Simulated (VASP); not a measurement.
# P2I in VASP: single point with PBE

Aim: the single point of P2I with PBE.

All numbers are computed with VASP 6.6.1; they aren't measurements. Logs are shortened: lines on timing, memory, paths and dates and some standing lists are left out, and cuts for length are marked.

**1. The cell of the first run**

The typed cell holds 3 atoms: a = 3.988 Å, b = 3.988 Å, c = 4.307 Å, α = 90.00°, β = 90.00°, γ = 120.00°.

**2. Single point, PBE**

File INCAR:

```
ALGO     = Normal         # electronic algorithm
EDIFF    = 1E-6           # SCF threshold, eV
ENCUT    = 500            # plane-wave cutoff, eV
GGA      = PE             # functional
GGA_COMPAT= False        
ISIF     = 2              # what is computed and relaxed
ISMEAR   = -1             # smearing method
LASPH    = True           # aspherical terms in the spheres
LCHARG   = False          # write CHGCAR
LREAL    = False          # projectors in reciprocal space
LWAVE    = False          # write WAVECAR
NBANDS   = 16             # bands
NELM     = 120            # most SCF steps
PREC     = Accurate       # precision mode
SIGMA    = 0.1374         # smearing width, eV
```

File KPOINTS:

```
k-points
0
Gamma
  10 10 8
```

File POSCAR:

```
P2I
1.0
    3.9883450000      0.0000000000      0.0000000000
   -1.9941730000      3.4540130000      0.0000000000
    0.0000000000      0.0000000000      4.3074130000
P I
2 1
Direct
    0.3333000000      0.6667000000      0.5000000000
    0.6666000000      0.3333000000      0.5000000000
    0.0000000000      0.0000000000      0.0000000000
```

Potentials or basis: VASP PAW PBE potentials, release 64 (P, I).

Started as:

```
cat potpaw_PBE.64/P/POTCAR potpaw_PBE.64/I/POTCAR > POTCAR
mpirun -np 1 vasp_std > vasp.out
```

OUTCAR:

```text
EDIFF = 1E-6
   ENCUT = 500
   GGA = PE
   ISIF = 2
   ISMEAR = -1
   LASPH = True
   LREAL = False
   NELM = 120
   PREC = Accurate

 ion  position               nearest neighbor table
   1  0.333  0.667  0.500-   2 2.30   2 2.30   2 2.30   3 3.15   3 3.15   3 3.15   3 3.15   3 3.15
                             3 3.15
   2  0.667  0.333  0.500-   1 2.30   1 2.30   1 2.30   3 3.15   3 3.15   3 3.15   3 3.15   3 3.15
                             3 3.15
   3  0.000  0.000  0.000-   2 3.15   2 3.15   1 3.15   1 3.15   1 3.15   1 3.15   2 3.15   2 3.15
                             2 3.15   2 3.15   1 3.15   1 3.15

  LATTYP: Found a hexagonal cell.
 ALAT       =     3.9883450000
 C/A-ratio  =     1.0800001003

  Lattice vectors:

 A1 = (   3.9883450000,   0.0000000000,   0.0000000000)
 A2 = (  -1.9941730000,   3.4540130000,   0.0000000000)
 A3 = (   0.0000000000,   0.0000000000,   4.3074130000)

Analysis of symmetry for initial positions (statically):
=====================================================================
 Subroutine PRICEL returns:
 Original cell was already a primitive cell.

 Routine SETGRP: Setting up the symmetry group for a
 hexagonal supercell.

 Subroutine GETGRP returns: Found  4 space group operations
 (whereof  4 operations were pure point group operations)
 out of a pool of 24 trial point group operations.

The static configuration has the point symmetry C_2v.

Analysis of symmetry for dynamics (positions and initial velocities):
=====================================================================
 Subroutine PRICEL returns:
 Original cell was already a primitive cell.

 Routine SETGRP: Setting up the symmetry group for a
 hexagonal supercell.

 Subroutine GETGRP returns: Found  4 space group operations
 (whereof  4 operations were pure point group operations)
 out of a pool of 24 trial point group operations.

The dynamic configuration has the point symmetry C_2v.

 Subroutine INISYM returns: Found  4 space group operations
 (whereof  4 operations are pure point group operations),
 and found     1 'primitive' translations

----------------------------------------------------------------------------------------

                                     Primitive cell

  volume of cell :      59.3380

  direct lattice vectors                    reciprocal lattice vectors
     3.988345000  0.000000000  0.000000000     0.250730566  0.144759190  0.000000000
    -1.994173000  3.454013000  0.000000000     0.000000000  0.289518308  0.000000000
     0.000000000  0.000000000  4.307413000     0.000000000  0.000000000  0.232157910

  length of vectors
     3.988345000  3.988349503  4.307413000     0.289518635  0.289518308  0.232157910

  position of ions in fractional coordinates (direct lattice)
     0.333300000  0.666700000  0.500000000
     0.666600000  0.333300000  0.500000000
     0.000000000  0.000000000  0.000000000

  ion indices of the primitive-cell ions
   primitive index   ion index
                 1           1
                 2           2
                 3           3

----------------------------------------------------------------------------------------

 KPOINTS: k-points

Automatic generation of k-mesh.
 Grid dimensions read from file:
 generate k-points for:   10   10    8

 Generating k-lattice:

  Cartesian coordinates                     Fractional coordinates (reciprocal lattice)
     0.025073057  0.014475919  0.000000000     0.100000000  0.000000000  0.000000000
     0.000000000  0.028951831  0.000000000     0.000000000  0.100000000  0.000000000
     0.000000000  0.000000000  0.029019739     0.000000000  0.000000000  0.125000000

  Length of vectors
     0.028951864  0.028951831  0.029019739

  Shift w.r.t. Gamma in fractional coordinates (k-lattice)
     0.000000000  0.000000000  0.000000000

 Subroutine IBZKPT returns following result:
 ===========================================

 Found    155 irreducible k-points:

 Following reciprocal coordinates:
            Coordinates               Weight
  0.000000  0.000000  0.000000      1.000000
  0.100000 -0.000000  0.000000      4.000000
  0.000000  0.100000  0.000000      2.000000
  0.200000 -0.000000  0.000000      4.000000
  0.000000  0.200000  0.000000      2.000000
  0.300000 -0.000000  0.000000      4.000000
[... 16 lines left out ...]
  0.200000  0.200000  0.000000      4.000000
 -0.400000  0.200000  0.000000      2.000000
 [... further k-points ...]
   k-points           NKPTS =    155   k-points in BZ     NKDIM =    155   number of bands    NBANDS=     16
   number of dos      NEDOS =    301   number of ions     NIONS =      3
   total plane-waves  NPLWV =  28800
   dimension x,y,z NGX =    30 NGY =   30 NGZ =   32
   dimension x,y,z NGXF=    60 NGYF=   60 NGZF=   64
   ions per type =               2   1
   NGX,Y,Z   is equivalent  to a cutoff of  12.50, 12.50, 12.35 a.u.
   NGXF,Y,Z  is equivalent  to a cutoff of  25.01, 25.01, 24.70 a.u.
 SYSTEM =  unknown system
   PREC   = accura    normal or accurate (medium, high low for compatibility)
   ISTART =      0    job   : 0-new  1-cont  2-samecut
   ICHARG =      2    charge: 1-file 2-atom 10-const
   ISPIN  =      1    spin polarized calculation?
   LNONCOLLINEAR =      F non collinear calculations
   LSORBIT =      F    spin-orbit coupling
   LASPH  =      T    aspherical Exc in radial PAW
   ENCUT  =  500.0 eV  36.75 Ry    6.06 a.u.   7.27  7.27  7.85*2*pi/ulx,y,z
   NELM   =    120;   NELMIN=  2; NELMDL= -5     # of ELM steps
   EDIFF  = 0.1E-05   stopping-criterion for ELM
   LREAL  =      F    real-space projection
   EDIFFG = 0.1E-04   stopping-criterion for IOM
   NSW    =      0    number of steps for IOM
   IBRION =     -1    ionic relax: 0-MD 1-quasi-New 2-CG
   NFREE  =      0    steps in history (QN), initial steepest desc. (CG)
   ISIF   =      2    stress and relaxation
   ISYM   =      2    0-nonsym 1-usesym 2-fastsym
   POTIM  = 0.5000    time-step for ionic-motion
   TEBEG  =    0.0;   TEEND  =   0.0 temperature during run
   PSTRESS=    0.0 pullay stress
   NELECT =      17.0000    total number of electrons
   NUPDOWN=      -1.0000    fix difference up-down
   EMIN   =  10.00;   EMAX   =-10.00  energy-range for DOS
   EFERMI =   0.00;   METHOD = LEGACY
   ISMEAR =    -1;   SIGMA  =   0.14  broadening in eV -4-tet -1-fermi 0-gaus
   EFERMI_NEDOS =   21; number of points for ismear=-14 and -15
   IALGO  =     38    algorithm
   IMIX   =      4    mixing-type and parameters
     AMIX     =   0.40;   BMIX     =  1.00
     AMIX_MAG =   1.60;   BMIX_MAG =  1.00
  volume/ion in A,a.u.               =      19.78       133.48
  Fermi-wavevector in a.u.,A,eV,Ry     =   1.079228  2.039446 15.847170  1.164734
  Thomas-Fermi vector in A             =   2.215188
   LORBIT       =      0    0 simple, 1 ext, 2 COOP (PROOUT), +10 PAW based schemes
   GGA     = PE    functional components
   LHFCALC =     F    Hartree Fock is set to
   AEXX    =    0.0000 exact exchange contribution
   IVDW    =     0    specifies the selected vdW correction
   LEPSILON=     F    determine dielectric tensor
   LRPA    =     F    only Hartree local field effects (RPA)
 non-spin polarized calculation
  energy-cutoff  :      500.00
  volume of cell :       59.34
 maximum number of plane-waves:      1545
 NGX is ok and might be reduce to    30

 number of electron      17.0000001 magnetization

 Free energy of the ion-electron system (eV)
  ---------------------------------------------------
  ext. energy  EPLUGINS =         0.00000000
  ---------------------------------------------------
  free energy    TOTEN  =       -10.03849144 eV

  energy without entropy =       -9.91961469  energy(sigma->0) =       -9.97905307

 E-fermi :   8.5595     XC(G=0): -10.5806

 val. band max:        8.5528510840   @ k =  -0.1000   0.4000   0.1250
 cond. band min:       8.5822997007   @ k =  -0.1000   0.4000   0.3750
 fundamental gap:      0.0294486168
 Fermi energy:         8.5594736654

 k-point     1 :       0.0000    0.0000    0.0000
  band No.  band energies     occupation
      1      -7.4839      2.00000
      2      -2.9192      2.00000
      3       2.1844      2.00000
      4       3.8418      2.00000
      5       3.9540      2.00000
      6       3.9560      2.00000
[... 8 lines left out ...]
     15      15.9707      0.00000
     16      16.9634      0.00000

 k-point     2 :       0.1000   -0.0000    0.0000
  band No.  band energies     occupation
      1      -7.3779      2.00000
      2      -2.9397      2.00000
      3       2.2759      2.00000
      4       2.3002      2.00000
      5       3.5854      2.00000
      6       4.8777      2.00000
[... 8 lines left out ...]
     15      15.8771      0.00000
     16      16.5531      0.00000

 k-point     3 :       0.0000    0.1000    0.0000
  band No.  band energies     occupation
      1      -7.3779      2.00000
      2      -2.9396      2.00000
      3       2.2750      2.00000
      4       2.3002      2.00000
      5       3.5865      2.00000
      6       4.8780      2.00000
[... 8 lines left out ...]
     15      15.8768      0.00000
     16      16.5529      0.00000

 k-point     4 :       0.2000   -0.0000    0.0000
  band No.  band energies     occupation
      1      -7.0646      2.00000
      2      -3.0348      2.00000
      3       0.7658      2.00000
      4       2.6455      2.00000
      5       3.0049      2.00000
      6       4.8669      2.00000
[... 8 lines left out ...]
     15      15.8402      0.00000
     16      16.5419      0.00000

 k-point     5 :       0.0000    0.2000    0.0000
  band No.  band energies     occupation
      1      -7.0646      2.00000
      2      -3.0345      2.00000
      3       0.7646      2.00000
      4       2.6455      2.00000
      5       3.0056      2.00000
      6       4.8675      2.00000
[... 8 lines left out ...]
     15      15.8401      0.00000
     16      16.5418      0.00000

 k-point     6 :       0.3000   -0.0000    0.0000
  band No.  band energies     occupation
      1      -6.5614      2.00000
      2      -3.3135      2.00000
      3      -0.4040      2.00000
      4       2.5323      2.00000
      5       3.2117      2.00000
      6       4.8565      2.00000
[... 8 lines left out ...]
     15      15.8416      0.00000
     16      17.8125      0.00000
[... 267 lines left out ...]
 k-point    21 :      -0.1000    0.5000    0.0000
  band No.  band energies     occupation
      1      -5.5758      2.00000
      2      -4.0883      2.00000
      3      -1.5301      2.00000
      4       2.3195      2.00000
      5       4.4466      2.00000
      6       5.1566      2.00000
[... 8 lines left out ...]
     15      14.9763      0.00000
     16      18.1783      0.00000

 k-point    22 :       0.5000    0.4000    0.0000
  band No.  band energies     occupation
      1      -5.5756      2.00000
      2      -4.0893      2.00000
      3      -1.5286      2.00000
      4       2.3192      2.00000
      5       4.4469      2.00000
      6       5.1563      2.00000
[... 8 lines left out ...]
     15      14.9774      0.00000
     16      18.1796      0.00000

 k-point    23 :       0.2000    0.2000    0.0000
  band No.  band energies     occupation
      1      -6.2739      2.00000
      2      -3.3561      2.00000
      3      -1.2041      2.00000
      4       2.5208      2.00000
      5       3.5458      2.00000
      6       5.7608      2.00000
[... 8 lines left out ...]
     15      16.0565      0.00000
     16      16.4503      0.00000

 k-point    24 :      -0.4000    0.2000    0.0000
  band No.  band energies     occupation
      1      -6.2739      2.00000
      2      -3.3567      2.00000
      3      -1.2031      2.00000
      4       2.5206      2.00000
      5       3.5459      2.00000
      6       5.7610      2.00000
[... 8 lines left out ...]
     15      16.0569      0.00000
     16      16.4441      0.00000

 [... further k-points ...]

------------------------ aborting loop because EDIFF is reached ----------------------------------------

  FORCE on cell =-STRESS in cart. coord.  units (eV):
  Direction    XX          YY          ZZ          XY          YZ          ZX
  --------------------------------------------------------------------------------------
  -------------------------------------------------------------------------------------
  Total        3.1672075      3.1680536      4.2846154     -0.0000005      0.0000000      0.0000000
  in kB       85.5172838     85.5401305    115.6882438     -0.0000124      0.0000000      0.0000000
  external PRESSURE =      95.5818860 kB  Pullay stress =       0.0000000 kB

 VOLUME and BASIS-vectors are now :
 -----------------------------------------------------------------------------
  energy-cutoff  :      500.00
  volume of cell :       59.34
      direct lattice vectors                 reciprocal lattice vectors
     3.988345000  0.000000000  0.000000000     0.250730566  0.144759190  0.000000000
    -1.994173000  3.454013000  0.000000000     0.000000000  0.289518308  0.000000000
     0.000000000  0.000000000  4.307413000     0.000000000  0.000000000  0.232157910

 POSITION                                       TOTAL-FORCE (eV/Angst)
 -----------------------------------------------------------------------------------
     -0.00020      2.30279      2.15371         0.000265     -0.001063      0.000000
      1.99397      1.15122      2.15371         0.000265      0.001063      0.000000
      0.00000      0.00000      0.00000        -0.000530     -0.000000      0.000000
 -----------------------------------------------------------------------------------
    total drift:                                0.000003      0.000000     -0.000000

  FREE ENERGIE OF THE ION-ELECTRON SYSTEM (eV)
  ---------------------------------------------------
  free  energy   TOTEN  =       -10.0384914444 eV

  energy  without entropy=       -9.9196146881  energy(sigma->0) =       -9.97905307
```

Wall time 3.1 min (1 thread of Intel Xeon (Emerald Rapids), shared host); peak memory 0.27 GiB.

Results:

| Quantity | Value |
| --- | --- |
| Free energy | -10.0385 eV |
| Pressure | 9.6 GPa |
| Band gap on the k mesh | zero (an odd number of electrons rules out a gap without spin polarisation) |

Levels at points of the mesh, in eV from the Fermi level:
```tsv
k point	band 5	band 6	band 7	band 8	band 9	band 10	band 11	band 12	band 13	band 14
(0.00, 0.00, 0.00)	-4.61	-4.60	-3.12	-3.12	1.50	2.39	2.57	2.57	2.68	7.41
(0.50, 0.00, 0.00)	-3.96	-3.45	-2.98	-1.88	-1.09	0.62	4.92	5.04	5.27	5.54
(0.00, 0.50, 0.00)	-3.96	-3.45	-2.98	-1.88	-1.09	0.62	4.92	5.04	5.26	5.54
(0.00, 0.00, 0.50)	-4.48	-2.81	-2.17	-2.03	-2.03	-0.13	-0.12	1.64	4.70	4.70
(0.50, 0.00, 0.50)	-5.69	-4.67	-3.02	-1.58	1.64	2.07	5.22	5.46	7.41	8.29
(0.00, 0.50, 0.50)	-5.69	-4.67	-3.02	-1.59	1.64	2.07	5.22	5.46	7.41	8.29
```

Caveat: the cell stands under pressure; spin-orbit coupling is left out, which moves the levels of the heavy elements; an odd number of electrons without spin polarisation forces a metal; a magnetic or distorted state may lie lower.

The gap in the log of VASP goes by the Fermi energy; the results here count the filled bands.